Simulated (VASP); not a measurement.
Runs of VASP 6.6.1 on C. The structure is that of space group R-3m (No. 166), or close to it. The cells are those of the table. 

| level | potentials or basis | cell | smearing | pressure (GPa) | largest force (eV/Å) |
| --- | --- | --- | --- | --- | --- |
| LDA | VASP PAW LDA potentials, release 64 (C) | a = 3.482 Å, angles 41.3°, 2 atoms | gaussian 0.05 eV | -3.4 | 0.82 |
| LDA | VASP PAW LDA potentials, release 64 (C) | a = 3.496 Å, angles 42.2°, 2 atoms | gaussian 0.05 eV | -22.8 | 0.81 |
| LDA | VASP PAW LDA potentials, release 64 (C) | a = 3.544 Å, angles 39.5°, 2 atoms | gaussian 0.05 eV | 20.3 | 0.84 |
| LDA | VASP PAW LDA potentials, release 64 (C) | a = 3.572 Å, angles 41.3°, 2 atoms | gaussian 0.05 eV | (b) | 0.85 |
| LDA | VASP PAW LDA potentials, release 64 (C) | a = 3.558 Å, angles 40.4°, 2 atoms | fermi-dirac 0.05 eV | -3.7 | 0.86 |
| PBE | VASP PAW PBE potentials, release 64 (C) | a = 3.777 Å, angles 37.0°, 2 atoms | gaussian 0.05 eV | (a) | 0.89 |
| LDA | VASP PAW LDA potentials, release 64 (C) | a = 3.558 Å, angles 40.4°, 2 atoms | gaussian 0.05 eV | -3.7 | 0.86 |

Alike in all rows: task single point; no spin polarisation; k mesh 12 × 12 × 12; cutoff (eV) 600.

Estimate the missing entries.

(a) 26.7; (b) -22.5.

Caveats: the cell stands under tension (at least some runs); the stress differs along the axes, from -5 to 1 GPa (at least some runs); the stress differs along the axes, from -35 to 1 GPa (at least some runs); the stress differs along the axes, from -1 to 31 GPa (at least some runs); the stress differs along the axes, from -34 to -0 GPa (at least some runs); the stress differs along the axes, from 1 to 40 GPa (at least some runs); this functional lacks dispersion, which binds layers or chains, so the pressure and a relaxed spacing across them are unreliable (at least some runs).

Wall-clock times with 2 atoms in the input: LDA single point (6 runs), 31 to 98 s each; PBE single point, 97 s. They ran on one MPI rank of Intel Xeon (Emerald Rapids) or Intel Xeon 8481C. Launch command: `mpirun -np 1 vasp_std > vasp.out`. This isn't a like-for-like benchmark. The hosts were shared with other jobs.
